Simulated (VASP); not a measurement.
Crystal: Se.

```xyz
4
Lattice="3.1434 -2.0775 0.0000 3.1434 2.0775 0.0000 0.0000 0.0000 8.4748" Properties=species:S:1:pos:R:3 pbc="T T T"
Se    3.1434   -1.4543    0.9916
Se    3.1434   -0.6233    5.2290
Se    3.1434    1.4543    7.4833
Se    3.1434    0.6233    3.2459
```

- Program: VASP 6.6.1
- Task: relaxation of cell and atoms
- Functional: PBEsol
- Potentials or basis: VASP PAW PBE potentials, release 64 (Se)
- Cutoff: 600 eV
- k mesh: 6 × 6 × 2
- Occupations: gaussian, width 0.1 eV
- Spin: no spin polarisation

At the start: pressure -5.7 GPa; volume 27.67 Å³/atom.

Question: Where does the relaxation end?

Answer: Over 41 steps the energy falls by 343.7 meV/atom and the volume is 25.18 Å³/atom (-9.0 %); space group Cmce (No. 64, to 0.1 Å) before, Fmmm (No. 69, to 0.1 Å).

The path:
```tsv
step	energy change (eV)	largest force (eV/Å)	pressure (GPa)	volume (Å³)
1	0.0000	0.7380	-5.66	110.69
3	-0.2079	0.4705	-1.11	103.31
5	-0.2609	0.3507	-0.77	99.94
7	-0.3141	0.2305	0.99	91.96
9	-0.3218	0.0994	-0.21	92.66
11	-0.3999	0.4020	-0.20	92.34
13	-0.6010	0.8533	6.16	89.17
15	-0.6546	0.9490	4.32	90.02
17	-0.6522	0.9372	4.60	89.90
19	-0.6556	0.9219	4.72	89.93
21	-0.6564	0.8572	5.27	90.02
23	-0.6624	0.8814	4.99	90.03
25	-0.6966	0.8498	4.62	90.48
27	-0.8203	0.7175	3.25	92.29
29	-1.1027	0.2707	-1.35	99.71
31	-1.1285	0.1409	-2.92	103.23
33	-1.3080	0.3020	-1.17	102.93
35	-1.3330	0.3280	-0.33	102.28
37	-1.3356	0.2531	2.53	97.80
39	-1.3737	0.0152	-0.36	101.03
41	-1.3747	0.0114	-0.01	100.73
```

Final structure:
```
Se
1.0
     3.70039   -1.87031    0.00000
     3.70039    1.87031    0.00000
     0.00000    0.00000    7.27702
Se
4
Cartesian
  3.7004 -0.9361 0.9108
  3.7004 -0.9342 4.5493
  3.7004 0.9361 6.3663
  3.7004 0.9342 2.7278
```

Caveat: the k points lie up to 0.43 Å⁻¹ apart in the final cell, too coarse for converged energies and pressures of a metal; this functional lacks dispersion, which holds the molecules together, so the pressure and a relaxed volume are unreliable; the PAW data sets were made with another functional, which shifts forces and pressure a little.

Time and hardware: the PBEsol cell relaxation behind this (4 atoms in its input) took 18 min (wall time) on one MPI rank of Intel Xeon Platinum 8259CL (Skylake/Cascade Lake). The command was `mpirun -np 1 vasp_std > vasp.out`. The host was shared, so the time is rough.
